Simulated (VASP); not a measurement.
# ZnCdSe4S2 (P-4m2) in VASP: single point with PBE

Aim: the single point of ZnCdSe4S2 with PBE.

Program: VASP 6.6.1. These are calculated values, not measurements. Logs are shortened: lines on timing, memory, paths and dates and some standing lists are left out, and cuts for length are marked.

## 1. The cell of the first run

It takes space group P-4m2 (No. 115, tetragonal). The conventional cell has a = 4.456 Å, b = 4.456 Å, c = 12.341 Å, α = 90.00°, β = 90.00°, γ = 90.00°. Zn (site symmetry -4m2) has 4 Se at 2.66 Å and 4 Cd at 3.15 Å within 3.5 Å. Within 3.5 Å of Cd (site symmetry -4m2) lie 4 Se at 2.66 Å and 4 Zn at 3.15 Å. Within 3.5 Å of Se (site symmetry 2mm) lie 2 Zn at 2.66 Å and 2 Cd at 2.66 Å. Se (site symmetry 2mm) has 1 Se at 2.17 Å within 2.9 Å. S (site symmetry 2mm) has 1 S at 1.90 Å within 2.5 Å.

## 2. Single point, PBE

INCAR reads:

```
  PREC = Accurate
  ENCUT = 520
  EDIFF = 1E-6
  ISMEAR = 0
  SIGMA = 0.2
  LREAL = F
  LASPH = T
  NELM = 60
  ALGO = Normal
  ISIF = 2
  LWAVE = F
  LCHARG = T
  GGA = PE
  LELF = T
  LVHAR = T
  NBANDS = 40
```

KPOINTS reads:

```
regular mesh
0
Gamma
  4 4 2
```

POSCAR reads:

```
ZnCdSe4S2
1.0
    4.4560967741      0.0000000000      0.0000000000
    0.0000000000      4.4560967741      0.0000000000
    0.0000000000      0.0000000000     12.3407649402
Zn Cd Se S
1 1 4 2
Direct
    0.0000000000      0.0000000000      0.0000000000
    0.5000000000      0.5000000000      0.0000000000
    0.0000000000      0.5000000000      0.1181451696
    0.5000000000      0.0000000000      0.8818548304
    0.5000000000      0.5000000000      0.5878330991
    0.5000000000      0.5000000000      0.4121669009
    0.0000000000      0.0000000000      0.5768376054
    0.0000000000      0.0000000000      0.4231623946
```

Potentials or basis: VASP PAW PBE potentials, release 64 (Zn, Cd, Se, S).

Run with:

```console
cat potpaw_PBE.64/Zn/POTCAR potpaw_PBE.64/Cd/POTCAR potpaw_PBE.64/Se/POTCAR potpaw_PBE.64/S/POTCAR > POTCAR
mpirun -np 1 vasp_std > vasp.out
```

OUTCAR:

```text
PREC = Accurate
   ENCUT = 520
   EDIFF = 1E-6
   ISMEAR = 0
   LREAL = F
   LASPH = T
   NELM = 60
   ISIF = 2
   GGA = PE

 ion  position               nearest neighbor table
   1  0.000  0.000  0.000-   3 2.66   4 2.66   3 2.66   4 2.66   2 3.15   2 3.15   2 3.15   2 3.15

   2  0.500  0.500  0.000-   3 2.66   4 2.66   4 2.66   3 2.66   1 3.15   1 3.15   1 3.15   1 3.15

   3  0.000  0.500  0.118-   1 2.66   2 2.66   1 2.66   2 2.66
   4  0.500  0.000  0.882-   1 2.66   2 2.66   2 2.66   1 2.66
   5  0.500  0.500  0.588-   6 2.17
   6  0.500  0.500  0.412-   5 2.17
   7  0.000  0.000  0.577-   8 1.90
   8  0.000  0.000  0.423-   7 1.90

  LATTYP: Found a simple tetragonal cell.
 ALAT       =     4.4560967741
 C/A-ratio  =     2.7694113404

  Lattice vectors:

 A1 = (   4.4560967741,   0.0000000000,   0.0000000000)
 A2 = (   0.0000000000,   4.4560967741,   0.0000000000)
 A3 = (   0.0000000000,   0.0000000000,  12.3407649402)

Analysis of symmetry for initial positions (statically):
=====================================================================
 Subroutine PRICEL returns:
 Original cell was already a primitive cell.

 Routine SETGRP: Setting up the symmetry group for a
 simple tetragonal supercell.

 Subroutine GETGRP returns: Found  8 space group operations
 (whereof  8 operations were pure point group operations)
 out of a pool of 16 trial point group operations.

The static configuration has the point symmetry D_2d.

Analysis of symmetry for dynamics (positions and initial velocities):
=====================================================================
 Subroutine PRICEL returns:
 Original cell was already a primitive cell.

 Routine SETGRP: Setting up the symmetry group for a
 simple tetragonal supercell.

 Subroutine GETGRP returns: Found  8 space group operations
 (whereof  8 operations were pure point group operations)
 out of a pool of 16 trial point group operations.

The dynamic configuration has the point symmetry D_2d.

 Subroutine INISYM returns: Found  8 space group operations
 (whereof  8 operations are pure point group operations),
 and found     1 'primitive' translations

----------------------------------------------------------------------------------------

                                     Primitive cell

  volume of cell :     245.0481

  direct lattice vectors                    reciprocal lattice vectors
     4.456096774  0.000000000  0.000000000     0.224411643  0.000000000  0.000000000
     0.000000000  4.456096774  0.000000000     0.000000000  0.224411643  0.000000000
     0.000000000  0.000000000 12.340764940     0.000000000  0.000000000  0.081032254

  length of vectors
     4.456096774  4.456096774 12.340764940     0.224411643  0.224411643  0.081032254

  position of ions in fractional coordinates (direct lattice)
     0.000000000  0.000000000  0.000000000
     0.500000000  0.500000000  0.000000000
     0.000000000  0.500000000  0.118145170
     0.500000000  0.000000000  0.881854830
     0.500000000  0.500000000  0.587833099
     0.500000000  0.500000000  0.412166901
     0.000000000  0.000000000  0.576837605
     0.000000000  0.000000000  0.423162395

  ion indices of the primitive-cell ions
   primitive index   ion index
                 1           1
                 2           2
                 3           3
                 4           4
                 5           5
                 6           6
                 7           7
                 8           8

----------------------------------------------------------------------------------------

 KPOINTS: regular mesh

Automatic generation of k-mesh.
 Grid dimensions read from file:
 generate k-points for:    4    4    2

 Generating k-lattice:

  Cartesian coordinates                     Fractional coordinates (reciprocal lattice)
     0.056102911  0.000000000  0.000000000     0.250000000  0.000000000  0.000000000
     0.000000000  0.056102911  0.000000000     0.000000000  0.250000000  0.000000000
     0.000000000  0.000000000  0.040516127     0.000000000  0.000000000  0.500000000

  Length of vectors
     0.056102911  0.056102911  0.040516127

  Shift w.r.t. Gamma in fractional coordinates (k-lattice)
     0.000000000  0.000000000  0.000000000

 Subroutine IBZKPT returns following result:
 ===========================================

 Found     12 irreducible k-points:

 Following reciprocal coordinates:
            Coordinates               Weight
  0.000000  0.000000  0.000000      1.000000
  0.250000  0.000000  0.000000      4.000000
  0.500000  0.000000  0.000000      2.000000
  0.250000  0.250000  0.000000      4.000000
  0.500000  0.250000  0.000000      4.000000
  0.500000  0.500000  0.000000      1.000000
  0.000000  0.000000  0.500000      1.000000
  0.250000  0.000000  0.500000      4.000000
  0.500000  0.000000  0.500000      2.000000
  0.250000  0.250000  0.500000      4.000000
  0.500000  0.250000  0.500000      4.000000
  0.500000  0.500000  0.500000      1.000000
   k-points           NKPTS =     12   k-points in BZ     NKDIM =     12   number of bands    NBANDS=     40
   number of dos      NEDOS =    301   number of ions     NIONS =      8
   total plane-waves  NPLWV = 124416
   dimension x,y,z NGX =    36 NGY =   36 NGZ =   96
   dimension x,y,z NGXF=    72 NGYF=   72 NGZF=  192
   ions per type =               1   1   4   2
   NGX,Y,Z   is equivalent  to a cutoff of  13.43, 13.43, 12.93 a.u.
   NGXF,Y,Z  is equivalent  to a cutoff of  26.86, 26.86, 25.86 a.u.
 SYSTEM =  unknown system
   PREC   = accura    normal or accurate (medium, high low for compatibility)
   ISTART =      0    job   : 0-new  1-cont  2-samecut
   ICHARG =      2    charge: 1-file 2-atom 10-const
   ISPIN  =      1    spin polarized calculation?
   LNONCOLLINEAR =      F non collinear calculations
   LSORBIT =      F    spin-orbit coupling
   LASPH  =      T    aspherical Exc in radial PAW
   ENCUT  =  520.0 eV  38.22 Ry    6.18 a.u.   8.29  8.29 22.95*2*pi/ulx,y,z
   NELM   =     60;   NELMIN=  2; NELMDL= -5     # of ELM steps
   EDIFF  = 0.1E-05   stopping-criterion for ELM
   LREAL  =      F    real-space projection
   EDIFFG = 0.1E-04   stopping-criterion for IOM
   NSW    =      0    number of steps for IOM
   IBRION =     -1    ionic relax: 0-MD 1-quasi-New 2-CG
   NFREE  =      0    steps in history (QN), initial steepest desc. (CG)
   ISIF   =      2    stress and relaxation
   ISYM   =      2    0-nonsym 1-usesym 2-fastsym
   POTIM  = 0.5000    time-step for ionic-motion
   TEBEG  =    0.0;   TEEND  =   0.0 temperature during run
   PSTRESS=    0.0 pullay stress
   NELECT =      60.0000    total number of electrons
   NUPDOWN=      -1.0000    fix difference up-down
   EMIN   =  10.00;   EMAX   =-10.00  energy-range for DOS
   EFERMI =   0.00;   METHOD = LEGACY
   ISMEAR =     0;   SIGMA  =   0.20  broadening in eV -4-tet -1-fermi 0-gaus
   EFERMI_NEDOS =   21; number of points for ismear=-14 and -15
   IALGO  =     38    algorithm
   IMIX   =      4    mixing-type and parameters
     AMIX     =   0.40;   BMIX     =  1.00
     AMIX_MAG =   1.60;   BMIX_MAG =  1.00
  volume/ion in A,a.u.               =      30.63       206.71
  Fermi-wavevector in a.u.,A,eV,Ry     =   1.024177  1.935413 14.271661  1.048938
  Thomas-Fermi vector in A             =   2.157950
   LORBIT       =      0    0 simple, 1 ext, 2 COOP (PROOUT), +10 PAW based schemes
   GGA     = PE    functional components
   LHFCALC =     F    Hartree Fock is set to
   AEXX    =    0.0000 exact exchange contribution
   IVDW    =     0    specifies the selected vdW correction
   LEPSILON=     F    determine dielectric tensor
   LRPA    =     F    only Hartree local field effects (RPA)
 non-spin polarized calculation
 Gauss-broadening in eV      SIGMA  =   0.20
  energy-cutoff  :      520.00
  volume of cell :      245.05
 maximum number of plane-waves:      6633
 NGX is ok and might be reduce to    36
   NGX = 17   NGY = 17   NGZ = 45

 number of electron      60.0000012 magnetization

 Free energy of the ion-electron system (eV)
  ---------------------------------------------------
  ext. energy  EPLUGINS =         0.00000000
  ---------------------------------------------------
  free energy    TOTEN  =       -25.04096161 eV

  energy without entropy =      -24.98860414  energy(sigma->0) =      -25.01478287

 E-fermi :   1.2926     XC(G=0):  -7.9482

 val. band max:        1.2884009975   @ k =   0.5000   0.0000   0.5000
 cond. band min:       1.4314699196   @ k =   0.5000   0.0000   0.0000
 fundamental gap:      0.1430689221
 Fermi energy:         1.2925710510

 k-point     1 :       0.0000    0.0000    0.0000
  band No.  band energies     occupation
      1     -14.5857      2.00000
      2     -12.8762      2.00000
      3     -12.2396      2.00000
      4     -11.7661      2.00000
      5     -10.0408      2.00000
      6      -8.0072      2.00000
[... 32 lines left out ...]
     39       6.1175      0.00000
     40       6.1175      0.00000

 k-point     2 :       0.2500    0.0000    0.0000
  band No.  band energies     occupation
      1     -14.4158      2.00000
      2     -13.0905      2.00000
      3     -12.1032      2.00000
      4     -11.7658      2.00000
      5      -9.8204      2.00000
      6      -8.3180      2.00000
[... 32 lines left out ...]
     39       6.2617      0.00000
     40       6.3238      0.00000

 k-point     3 :       0.5000    0.0000    0.0000
  band No.  band energies     occupation
      1     -14.1620      2.00000
      2     -13.3888      2.00000
      3     -11.8713      2.00000
      4     -11.8557      2.00000
      5      -9.4393      2.00000
      6      -8.7877      2.00000
[... 337 lines left out ...]
  band No.  band energies     occupation
      1     -14.1310      2.00000
      2     -13.3444      2.00000
      3     -11.8020      2.00000
      4     -11.7929      2.00000
      5      -9.3844      2.00000
      6      -8.7300      2.00000
[... 32 lines left out ...]
     39       6.9388      0.00000
     40       7.2401      0.00000

 k-point    12 :       0.5000    0.5000    0.5000
  band No.  band energies     occupation
      1     -14.0993      2.00000
      2     -13.2987      2.00000
      3     -11.7294      2.00000
      4     -11.7294      2.00000
      5      -9.3274      2.00000
      6      -8.6700      2.00000
[... 32 lines left out ...]
     39       6.9668      0.00000
     40       6.9668      0.00000

------------------------ aborting loop because EDIFF is reached ----------------------------------------

  FORCE on cell =-STRESS in cart. coord.  units (eV):
  Direction    XX          YY          ZZ          XY          YZ          ZX
  --------------------------------------------------------------------------------------
  -------------------------------------------------------------------------------------
  Total        0.4567315      0.4567315     -0.0421979      0.0000000      0.0000000      0.0000000
  in kB        2.9862095      2.9862095     -0.2758992      0.0000000      0.0000000      0.0000000
  external PRESSURE =       1.8988400 kB  Pullay stress =       0.0000000 kB

 VOLUME and BASIS-vectors are now :
 -----------------------------------------------------------------------------
  energy-cutoff  :      520.00
  volume of cell :      245.05
      direct lattice vectors                 reciprocal lattice vectors
     4.456096774  0.000000000  0.000000000     0.224411643  0.000000000  0.000000000
     0.000000000  4.456096774  0.000000000     0.000000000  0.224411643  0.000000000
     0.000000000  0.000000000 12.340764940     0.000000000  0.000000000  0.081032254

 POSITION                                       TOTAL-FORCE (eV/Angst)
 -----------------------------------------------------------------------------------
      0.00000      0.00000      0.00000        -0.000000      0.000000      0.000000
      2.22805      2.22805      0.00000        -0.000000      0.000000      0.000000
      0.00000      2.22805      1.45800        -0.000000      0.000000      0.112185
      2.22805      0.00000     10.88276        -0.000000      0.000000     -0.112185
      2.22805      2.22805      7.25431        -0.000000     -0.000000      0.048792
      2.22805      2.22805      5.08645         0.000000      0.000000     -0.048792
      0.00000      0.00000      7.11862        -0.000000      0.000000     -0.270368
      0.00000      0.00000      5.22215        -0.000000      0.000000      0.270368
 -----------------------------------------------------------------------------------
    total drift:                                0.000000      0.000000     -0.000000

  FREE ENERGIE OF THE ION-ELECTRON SYSTEM (eV)
  ---------------------------------------------------
  free  energy   TOTEN  =       -25.0409616081 eV

  energy  without entropy=      -24.9886041366  energy(sigma->0) =      -25.01478287
```

Wall time 72 s (1 thread of Intel Xeon 6975P-C (Granite Rapids), shared host); peak memory 0.42 GiB.

Results:

| Item | Value |
| --- | --- |
| Free energy | -25.0410 eV |
| Pressure | 0.2 GPa |
| Largest force | 0.270 eV/Å |

Forces on the atoms (eV/Å):
```
Zn   0.000  0.000  0.000
Cd   0.000  0.000  0.000
Se   0.000  0.000  0.112
Se   0.000  0.000 -0.112
Se   0.000  0.000  0.049
Se   0.000  0.000 -0.049
S    0.000  0.000 -0.270
S    0.000  0.000  0.270
```

Stress tensor (GPa, compression positive):
```
 0.30  0.00  0.00
 0.00  0.30  0.00
 0.00  0.00 -0.03
```

Levels at points of the mesh, in eV from the Fermi level:
```
           k point  band 28  band 29  band 30  band 31  band 32  band 33
(0.00, 0.00, 0.00)    -1.24    -0.88    -0.88     0.24     1.16     1.89
(0.50, 0.00, 0.00)    -1.88    -0.07    -0.06     0.00     0.14     1.09
(0.50, 0.50, 0.00)    -2.22    -0.35    -0.35     2.71     2.71     2.72
(0.00, 0.00, 0.50)    -1.28    -0.88    -0.88     0.21     0.86     1.93
(0.50, 0.00, 0.50)    -1.95    -0.06    -0.04     0.00     0.14     1.11
(0.50, 0.50, 0.50)    -2.24    -0.35    -0.35     2.61     2.69     2.69
```
